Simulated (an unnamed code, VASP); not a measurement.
# PbS: VASP beside the unnamed code

The input INCAR:

```
ALGO = Normal
DIPOL = 0.5 0.5 0.453
EDIFF = 1E-6
ENCUT = 520
GGA = PE
IDIPOL = 3
ISIF = 2
ISMEAR = 0
LASPH = T
LCHARG = F
LDIPOL = T
LREAL = Auto
LWAVE = F
NBANDS = 138
NELM = 60
PREC = Accurate
SIGMA = 0.05
```

File KPOINTS:

```
k-points
0
Gamma
  2 2 1
```

POSCAR

```
PbS
1.0
    8.4980431718      0.0000000000      0.0000000000
    0.0000000000      8.4980431718      0.0000000000
    0.0000000000      0.0000000000     24.0090239536
Pb S
12 12
Direct
    0.2500000000      0.2500000000      0.3332080477
    0.2500000000      0.7500000000      0.3332080477
    0.7500000000      0.2500000000      0.3332080477
    0.7500000000      0.7500000000      0.3332080477
    0.5022591162      0.4987442709      0.4527348636
    0.5027227308     -0.0017047422      0.4526823813
    0.0015736943      0.4994283062      0.4527545698
    0.0011279593     -0.0023062393      0.4527192706
    0.7528508544      0.7336582005      0.5755373265
    0.7680412818      0.2482247341      0.5732231046
    0.2676207192      0.7476198455      0.5732852855
    0.2527742415      0.2329144976      0.5732403865
    0.5000000000      0.5000000000      0.3332080477
    0.5000000000      0.0000000000      0.3332080477
    0.0000000000      0.5000000000      0.3332080477
    0.0000000000      0.0000000000      0.3332080477
    0.7501846318      0.7499073457      0.4510894464
    0.7502053626      0.2499600333      0.4519011322
    0.2502466028      0.7499766928      0.4519013682
    0.2502000253      0.2499851858      0.4518566937
    0.0003372292      0.0222701126      0.5761282194
   -0.0211471389      0.4989941659      0.5760980658
    0.4780809088     -0.0007283502      0.5761134944
    0.4998008681      0.5218060918      0.5762211296
```

Input for the unnamed code:

```yaml
crystal:
  lattice:
    - [8.4980431718, 0.0, 0.0]
    - [0.0, 8.4980431718, 0.0]
    - [0.0, 0.0, 24.0090239536]
  atoms:
    - { symbol: Pb, position: [0.25, 0.25, 0.3332080477] }
    - { symbol: Pb, position: [0.25, 0.75, 0.3332080477] }
    - { symbol: Pb, position: [0.75, 0.25, 0.3332080477] }
    - { symbol: Pb, position: [0.75, 0.75, 0.3332080477] }
    - { symbol: S, position: [0.5, 0.5, 0.3332080477] }
    - { symbol: S, position: [0.5, 0.0, 0.3332080477] }
    - { symbol: S, position: [0.0, 0.5, 0.3332080477] }
    - { symbol: S, position: [0.0, 0.0, 0.3332080477] }
    - { symbol: Pb, position: [0.5022591162, 0.4987442709, 0.4527348636] }
    - { symbol: Pb, position: [0.5027227308, -0.0017047422, 0.4526823813] }
    - { symbol: Pb, position: [0.0015736943, 0.4994283062, 0.4527545698] }
    - { symbol: Pb, position: [0.0011279593, -0.0023062393, 0.4527192706] }
    - { symbol: S, position: [0.7501846318, 0.7499073457, 0.4510894464] }
    - { symbol: S, position: [0.7502053626, 0.2499600333, 0.4519011322] }
    - { symbol: S, position: [0.2502466028, 0.7499766928, 0.4519013682] }
    - { symbol: S, position: [0.2502000253, 0.2499851858, 0.4518566937] }
    - { symbol: Pb, position: [0.7528508544, 0.7336582005, 0.5755373265] }
    - { symbol: Pb, position: [0.7680412818, 0.2482247341, 0.5732231046] }
    - { symbol: Pb, position: [0.2676207192, 0.7476198455, 0.5732852855] }
    - { symbol: Pb, position: [0.2527742415, 0.2329144976, 0.5732403865] }
    - { symbol: S, position: [0.0003372292, 0.0222701126, 0.5761282194] }
    - { symbol: S, position: [-0.0211471389, 0.4989941659, 0.5760980658] }
    - { symbol: S, position: [0.4780809088, -0.0007283502, 0.5761134944] }
    - { symbol: S, position: [0.4998008681, 0.5218060918, 0.5762211296] }
basis:
  ecutwfc: 420
kpoints:
  mp_grid: { grid: [2, 2, 1] }
hamiltonian:
  xc: pbe
scf:
  occupations: { method: gaussian, width: 0.05 }
output:
  forces: true
  eigenvalues: true
  write_density: true
  volumetric_format: npy
efield:
  axis: 3
  dipole_correction: true
  ramp_width: 0.04
```

Alike in both runs: task single point; functional PBE; k mesh 2 × 2 × 1; occupations gaussian, width 0.05 eV; no spin polarisation.

```csv
,VASP,unnamed code
version,VASP 6.6.1,unnamed code
potentials or method,"VASP PAW PBE potentials, release 64 (Pb_d, S)","scalar-relativistic, plane waves, PAW"
plane-wave cutoff (eV),520,420
valence electrons in the cell,240,240
```

```csv
,VASP,unnamed code,unnamed code less VASP
gap on the k mesh at the Fermi level (eV),1.05,1.05,-0.002
least direct gap on the mesh (eV),1.05,1.05,-0.002
rms of the force components (eV/Å),0.031,0.032,+0.0003
```

Neither program's run includes spin-orbit coupling.

How long it took:

- unnamed code: 35 s of wall time on 4 threads of an Intel Xeon at 2.7 GHz, started by `dft run input.yaml --threads 4 --pin off --max-ram 10240MiB --backend cpu --events-out ev --progress --plain --runs-dir out`.

Each run was timed once on a host shared with other jobs, which can slow it. A time includes anything else that the run computed. The unnamed code was a development build.
